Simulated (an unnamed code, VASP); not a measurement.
**AlN in VASP and in the unnamed code**

```xyz
4
Lattice="3.1067 -0.0910 0.0000 -1.6322 2.7360 0.0000 0.0000 0.0000 4.9786" Properties=species:S:1:pos:R:3 pbc="T T T"
Al   -0.0433    1.7937   -0.0165
Al    1.5178    0.8513    2.4728
N    -0.0233    1.7954    1.8835
N     1.4978    0.8496    4.3728
```

Change from the starting cell: shear_xy strain -5.9%.

Alike in both runs: task single point; functional HSE06; k mesh 6 × 6 × 4; no spin polarisation.

```csv
,VASP,unnamed code
version,VASP 6.6.1,unnamed code
potentials or method,"VASP PAW PBE potentials, release 64 (Al, N)","plane waves, PAW"
plane-wave cutoff (eV),520,420
occupations,"gaussian, width 0.01 eV",fixed
valence electrons in the cell,16,16
```

|  | VASP | unnamed code | unnamed code less VASP |
| --- | --- | --- | --- |
| gap on the k mesh at the Fermi level (eV) | 5.56 | 5.57 | +0.007 |
| pressure (GPa) | -0.8 | -0.6 | +0.15 |
| traceless stress, the component that is largest in VASP (GPa) | 7.87 | 7.81 | -0.063 |
| rms of the force components (eV/Å) | 0.003 | 0.005 | +0.0015 |

Atom by atom the forces differ by 0.002 eV/Å (rms over components). The unnamed code's warnings: stress exchange threshold loose, stress scf threshold loose.
